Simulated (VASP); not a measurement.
# Lu3AlN4 (P4mm) in VASP: single point with PBE

Aim: the single point of Lu3AlN4 with PBE.

All numbers are computed with VASP 6.6.1; they aren't measurements. Logs are shortened: lines on timing, memory, paths and dates and some standing lists are left out, and cuts for length are marked.

## Step 1: The cell of the first run

Symmetry: P4mm, No. 99, tetragonal system. The conventional cell has a = 5.733 Å, b = 5.733 Å, c = 3.387 Å, α = 90.00°, β = 90.00°, γ = 90.00°. Within 2.9 Å of Lu (site symmetry 4mm) lie 4 N at 2.22 Å. Within 3.4 Å of Lu (site symmetry 2mm) lie 8 N at 2.26 to 3.13 Å and 2 Al at 3.07 Å and 6 Lu at 3.31 to 3.39 Å. Within 2.6 Å of Al (site symmetry 4mm) lie 4 N at 1.96 Å. Within 2.6 Å of N (site symmetry m) lie 1 Al at 1.96 Å and 3 Lu at 2.22 to 2.26 Å.

The cell was generated, and may not be a known phase.

## Step 2: Single point, PBE

INCAR reads:

```
ALGO     = Normal         # electronic algorithm
EDIFF    = 1E-6           # SCF threshold, eV
ENCUT    = 600            # plane-wave cutoff, eV
GGA      = PE             # functional
GGA_COMPAT= F            
ISIF     = 2              # what is computed and relaxed
ISMEAR   = 0              # smearing method
LASPH    = T              # aspherical terms in the spheres
LCHARG   = F              # write CHGCAR
LREAL    = F              # projectors in reciprocal space
LWAVE    = F              # write WAVECAR
NBANDS   = 59             # bands
NELM     = 120            # most SCF steps
PREC     = Accurate       # precision mode
SIGMA    = 0.15           # smearing width, eV
```

KPOINTS reads:

```
k-points
0
Gamma
  3 3 3
```

POSCAR reads:

```
Lu3AlN4
1.0
    5.7334376830      0.0000000000      0.0000000000
    0.0000000000      5.7334376830      0.0000000000
    0.0000000000      0.0000000000      3.3865239890
Lu Al N
3 1 4
Direct
    0.5000000000      0.5000000000      0.8301615465
    0.5000000000      0.0000000000      0.3173681520
    0.0000000000      0.5000000000      0.3173681520
    0.0000000000      0.0000000000      0.6398769508
    0.2417947736      0.2417947736      0.6141368146
    0.7582052264      0.7582052264      0.6141368146
    0.7582052264      0.2417947736      0.6141368146
    0.2417947736      0.7582052264      0.6141368146
```

Potentials or basis: VASP PAW PBE potentials, release 64 (Lu, Al, N).

Command:

```sh
$ cat potpaw_PBE.64/Lu/POTCAR potpaw_PBE.64/Al/POTCAR potpaw_PBE.64/N/POTCAR > POTCAR
$ mpirun -np 1 vasp_std > vasp.out
```

OUTCAR:

```text
EDIFF = 1E-6
   ENCUT = 600
   GGA = PE
   ISIF = 2
   ISMEAR = 0
   LASPH = T
   LREAL = F
   NELM = 120
   PREC = Accurate

 ion  position               nearest neighbor table
   1  0.500  0.500  0.830-   5 2.22   6 2.22   7 2.22   8 2.22   2 3.31   3 3.31   2 3.31   3 3.31
                             2 3.35   2 3.35   3 3.35   3 3.35
   2  0.500  0.000  0.317-   5 2.26   6 2.26   7 2.26   8 2.26   4 3.07   4 3.07   1 3.31   1 3.31
                             1 3.35   1 3.35
   3  0.000  0.500  0.317-   5 2.26   6 2.26   7 2.26   8 2.26   4 3.07   4 3.07   1 3.31   1 3.31
                             1 3.35   1 3.35
   4  0.000  0.000  0.640-   5 1.96   6 1.96   7 1.96   8 1.96   2 3.07   3 3.07   3 3.07   2 3.07

   5  0.242  0.242  0.614-   4 1.96   1 2.22   3 2.26   2 2.26
   6  0.758  0.758  0.614-   4 1.96   1 2.22   3 2.26   2 2.26
   7  0.758  0.242  0.614-   4 1.96   1 2.22   3 2.26   2 2.26
   8  0.242  0.758  0.614-   4 1.96   1 2.22   3 2.26   2 2.26

  LATTYP: Found a simple tetragonal cell.
 ALAT       =     5.7334376830
 C/A-ratio  =     0.5906620384

  Lattice vectors:

 A1 = (   5.7334376830,   0.0000000000,   0.0000000000)
 A2 = (   0.0000000000,   5.7334376830,   0.0000000000)
 A3 = (   0.0000000000,   0.0000000000,   3.3865239890)

Analysis of symmetry for initial positions (statically):
=====================================================================
 Subroutine PRICEL returns:
 Original cell was already a primitive cell.

 Routine SETGRP: Setting up the symmetry group for a
 simple tetragonal supercell.

 Subroutine GETGRP returns: Found  8 space group operations
 (whereof  8 operations were pure point group operations)
 out of a pool of 16 trial point group operations.

The static configuration has the point symmetry C_4v.

Analysis of symmetry for dynamics (positions and initial velocities):
=====================================================================
 Subroutine PRICEL returns:
 Original cell was already a primitive cell.

 Routine SETGRP: Setting up the symmetry group for a
 simple tetragonal supercell.

 Subroutine GETGRP returns: Found  8 space group operations
 (whereof  8 operations were pure point group operations)
 out of a pool of 16 trial point group operations.

The dynamic configuration has the point symmetry C_4v.

 Subroutine INISYM returns: Found  8 space group operations
 (whereof  8 operations are pure point group operations),
 and found     1 'primitive' translations

----------------------------------------------------------------------------------------

                                     Primitive cell

  volume of cell :     111.3229

  direct lattice vectors                    reciprocal lattice vectors
     5.733437683  0.000000000  0.000000000     0.174415430  0.000000000  0.000000000
     0.000000000  5.733437683  0.000000000     0.000000000  0.174415430  0.000000000
     0.000000000  0.000000000  3.386523989     0.000000000  0.000000000  0.295288031

  length of vectors
     5.733437683  5.733437683  3.386523989     0.174415430  0.174415430  0.295288031

  position of ions in fractional coordinates (direct lattice)
     0.500000000  0.500000000  0.830161547
     0.500000000  0.000000000  0.317368152
     0.000000000  0.500000000  0.317368152
     0.000000000  0.000000000  0.639876951
     0.241794774  0.241794774  0.614136815
     0.758205226  0.758205226  0.614136815
     0.758205226  0.241794774  0.614136815
     0.241794774  0.758205226  0.614136815

  ion indices of the primitive-cell ions
   primitive index   ion index
                 1           1
                 2           2
                 3           3
                 4           4
                 5           5
                 6           6
                 7           7
                 8           8

----------------------------------------------------------------------------------------

 KPOINTS: k-points

Automatic generation of k-mesh.
 Grid dimensions read from file:
 generate k-points for:    3    3    3

 Generating k-lattice:

  Cartesian coordinates                     Fractional coordinates (reciprocal lattice)
     0.058138477  0.000000000  0.000000000     0.333333333  0.000000000  0.000000000
     0.000000000  0.058138477  0.000000000     0.000000000  0.333333333  0.000000000
     0.000000000  0.000000000  0.098429344     0.000000000  0.000000000  0.333333333

  Length of vectors
     0.058138477  0.058138477  0.098429344

  Shift w.r.t. Gamma in fractional coordinates (k-lattice)
     0.000000000  0.000000000  0.000000000

 Subroutine IBZKPT returns following result:
 ===========================================

 Found      6 irreducible k-points:

 Following reciprocal coordinates:
            Coordinates               Weight
  0.000000  0.000000  0.000000      1.000000
  0.333333  0.000000  0.000000      4.000000
  0.333333  0.333333  0.000000      4.000000
  0.000000  0.000000  0.333333      2.000000
  0.333333  0.000000  0.333333      8.000000
  0.333333  0.333333  0.333333      8.000000
   k-points           NKPTS =      6   k-points in BZ     NKDIM =      6   number of bands    NBANDS=     59
   number of dos      NEDOS =    301   number of ions     NIONS =      8
   total plane-waves  NPLWV =  64512
   dimension x,y,z NGX =    48 NGY =   48 NGZ =   28
   dimension x,y,z NGXF=    96 NGYF=   96 NGZF=   56
   ions per type =               3   1   4
   NGX,Y,Z   is equivalent  to a cutoff of  13.92, 13.92, 13.75 a.u.
   NGXF,Y,Z  is equivalent  to a cutoff of  27.84, 27.84, 27.49 a.u.
 SYSTEM =  unknown system
   PREC   = accura    normal or accurate (medium, high low for compatibility)
   ISTART =      0    job   : 0-new  1-cont  2-samecut
   ICHARG =      2    charge: 1-file 2-atom 10-const
   ISPIN  =      1    spin polarized calculation?
   LNONCOLLINEAR =      F non collinear calculations
   LSORBIT =      F    spin-orbit coupling
   LASPH  =      T    aspherical Exc in radial PAW
   ENCUT  =  600.0 eV  44.10 Ry    6.64 a.u.  11.45 11.45  6.76*2*pi/ulx,y,z
   NELM   =    120;   NELMIN=  2; NELMDL= -5     # of ELM steps
   EDIFF  = 0.1E-05   stopping-criterion for ELM
   LREAL  =      F    real-space projection
   EDIFFG = 0.1E-04   stopping-criterion for IOM
   NSW    =      0    number of steps for IOM
   IBRION =     -1    ionic relax: 0-MD 1-quasi-New 2-CG
   NFREE  =      0    steps in history (QN), initial steepest desc. (CG)
   ISIF   =      2    stress and relaxation
   ISYM   =      2    0-nonsym 1-usesym 2-fastsym
   POTIM  = 0.5000    time-step for ionic-motion
   TEBEG  =    0.0;   TEEND  =   0.0 temperature during run
   PSTRESS=    0.0 pullay stress
   NELECT =      98.0000    total number of electrons
   NUPDOWN=      -1.0000    fix difference up-down
   EMIN   =  10.00;   EMAX   =-10.00  energy-range for DOS
   EFERMI =   0.00;   METHOD = LEGACY
   ISMEAR =     0;   SIGMA  =   0.15  broadening in eV -4-tet -1-fermi 0-gaus
   EFERMI_NEDOS =   21; number of points for ismear=-14 and -15
   IALGO  =     38    algorithm
   IMIX   =      4    mixing-type and parameters
     AMIX     =   0.40;   BMIX     =  1.00
     AMIX_MAG =   1.60;   BMIX_MAG =  1.00
  volume/ion in A,a.u.               =      13.92        93.91
  Fermi-wavevector in a.u.,A,eV,Ry     =   1.568997  2.964974 33.494158  2.461751
  Thomas-Fermi vector in A             =   2.670945
   LORBIT       =      0    0 simple, 1 ext, 2 COOP (PROOUT), +10 PAW based schemes
   GGA     = PE    functional components
   LHFCALC =     F    Hartree Fock is set to
   AEXX    =    0.0000 exact exchange contribution
   IVDW    =     0    specifies the selected vdW correction
   LEPSILON=     F    determine dielectric tensor
   LRPA    =     F    only Hartree local field effects (RPA)
 non-spin polarized calculation
 Gauss-broadening in eV      SIGMA  =   0.15
  energy-cutoff  :      600.00
  volume of cell :      111.32
 maximum number of plane-waves:      3745
 NGX is ok and might be reduce to    48

 number of electron      98.0000002 magnetization

 Free energy of the ion-electron system (eV)
  ---------------------------------------------------
  ext. energy  EPLUGINS =         0.00000000
  ---------------------------------------------------
  free energy    TOTEN  =       -58.84975258 eV

  energy without entropy =      -58.83841061  energy(sigma->0) =      -58.84408159

 E-fermi :   4.0475     XC(G=0): -11.5887

 val. band max:        3.9816992167   @ k =   0.0000   0.0000   0.0000
 cond. band min:       4.6291427086   @ k =   0.0000   0.0000   0.3333
 fundamental gap:      0.6474434919
 Fermi energy:         4.0475078640

 k-point     1 :       0.0000    0.0000    0.0000
  band No.  band energies     occupation
      1     -51.0773      2.00000
      2     -51.0570      2.00000
      3     -51.0233      2.00000
      4     -22.2069      2.00000
      5     -22.2069      2.00000
      6     -21.9766      2.00000
[... 51 lines left out ...]
     58       9.2959      0.00000
     59      10.0454      0.00000

 k-point     2 :       0.3333    0.0000    0.0000
  band No.  band energies     occupation
      1     -51.0718      2.00000
      2     -51.0578      2.00000
      3     -51.0279      2.00000
      4     -22.1887      2.00000
      5     -22.0543      2.00000
      6     -21.9560      2.00000
[... 51 lines left out ...]
     58       8.9762      0.00000
     59       9.5887      0.00000

 k-point     3 :       0.3333    0.3333    0.0000
  band No.  band energies     occupation
      1     -51.0653      2.00000
      2     -51.0581      2.00000
      3     -51.0343      2.00000
      4     -22.0651      2.00000
      5     -22.0070      2.00000
      6     -21.9323      2.00000
[... 51 lines left out ...]
     58       9.4205      0.00000
     59       9.4836      0.00000

 k-point     4 :       0.0000    0.0000    0.3333
  band No.  band energies     occupation
      1     -51.0560      2.00000
      2     -51.0470      2.00000
      3     -51.0240      2.00000
      4     -22.1980      2.00000
      5     -22.0191      2.00000
      6     -22.0138      2.00000
[... 51 lines left out ...]
     58       9.2927      0.00000
     59      10.3993      0.00000

 k-point     5 :       0.3333    0.0000    0.3333
  band No.  band energies     occupation
      1     -51.0533      2.00000
      2     -51.0478      2.00000
      3     -51.0259      2.00000
      4     -22.2549      2.00000
      5     -22.1161      2.00000
      6     -22.0205      2.00000
[... 51 lines left out ...]
     58       9.4677      0.00000
     59       9.7984      0.00000

 k-point     6 :       0.3333    0.3333    0.3333
  band No.  band energies     occupation
      1     -51.0507      2.00000
      2     -51.0480      2.00000
      3     -51.0283      2.00000
      4     -22.3071      2.00000
      5     -22.1189      2.00000
      6     -22.1134      2.00000
[... 51 lines left out ...]
     58       9.7209      0.00000
     59      10.2934      0.00000

------------------------ aborting loop because EDIFF is reached ----------------------------------------

  FORCE on cell =-STRESS in cart. coord.  units (eV):
  Direction    XX          YY          ZZ          XY          YZ          ZX
  --------------------------------------------------------------------------------------
  -------------------------------------------------------------------------------------
  Total        0.4398676      0.4398676      0.1669191      0.0000000      0.0000000      0.0000000
  in kB        6.3306482      6.3306482      2.4023275      0.0000000      0.0000000      0.0000000
  external PRESSURE =       5.0212080 kB  Pullay stress =       0.0000000 kB

 VOLUME and BASIS-vectors are now :
 -----------------------------------------------------------------------------
  energy-cutoff  :      600.00
  volume of cell :      111.32
      direct lattice vectors                 reciprocal lattice vectors
     5.733437683  0.000000000  0.000000000     0.174415430  0.000000000  0.000000000
     0.000000000  5.733437683  0.000000000     0.000000000  0.174415430  0.000000000
     0.000000000  0.000000000  3.386523989     0.000000000  0.000000000  0.295288031

 POSITION                                       TOTAL-FORCE (eV/Angst)
 -----------------------------------------------------------------------------------
      2.86672      2.86672      2.81136         0.000000      0.000000      0.049092
      2.86672      0.00000      1.07477         0.000000      0.000000     -0.077411
      0.00000      2.86672      1.07477         0.000000      0.000000     -0.077411
      0.00000      0.00000      2.16696         0.000000     -0.000000     -0.028716
      1.38632      1.38632      2.07979        -0.028994     -0.028994      0.033612
      4.34712      4.34712      2.07979         0.028994      0.028994      0.033612
      4.34712      1.38632      2.07979         0.028994     -0.028994      0.033612
      1.38632      4.34712      2.07979        -0.028994      0.028994      0.033612
 -----------------------------------------------------------------------------------
    total drift:                                0.000000      0.000000      0.002102

  FREE ENERGIE OF THE ION-ELECTRON SYSTEM (eV)
  ---------------------------------------------------
  free  energy   TOTEN  =       -58.8497525772 eV

  energy  without entropy=      -58.8384106098  energy(sigma->0) =      -58.84408159
```

Wall time 86 s (1 thread of Intel Xeon (Emerald Rapids), shared host); peak memory 0.27 GiB.

What came out:

| Property | Result |
| --- | --- |
| Free energy | -58.8498 eV |
| Pressure | 0.5 GPa |
| Largest force | 0.077 eV/Å |
| Band gap on the k mesh | 0.03 eV (least direct gap 0.27 eV) |

Forces in eV/Å, atoms in the order of the input:
```
Lu   0.000  0.000  0.049
Lu   0.000  0.000 -0.077
Lu   0.000  0.000 -0.077
Al   0.000  0.000 -0.029
N   -0.029 -0.029  0.034
N    0.029  0.029  0.034
N    0.029 -0.029  0.034
N   -0.029  0.029  0.034
```

Stress tensor (GPa, compression positive):
```
0.63 0.00 0.00
0.00 0.63 0.00
0.00 0.00 0.24
```

Levels at points of the mesh, in eV from the valence-band top:
| k point | band 47 | band 48 | band 49 | band 50 | band 51 | band 52 |
| --- | --- | --- | --- | --- | --- | --- |
| (0.00, 0.00, 0.00) | -0.54 | -0.23 | -0.23 | 0.03 | 2.28 | 2.34 |

Caveat: the k points lie up to 0.62 Å⁻¹ apart; the smearing spreads over this small gap; semilocal functionals underestimate gaps, and a narrow one can read as zero; spin-orbit coupling is left out, which moves the levels of the heavy elements.

The gap in the log of VASP goes by the Fermi energy; the results here count the filled bands.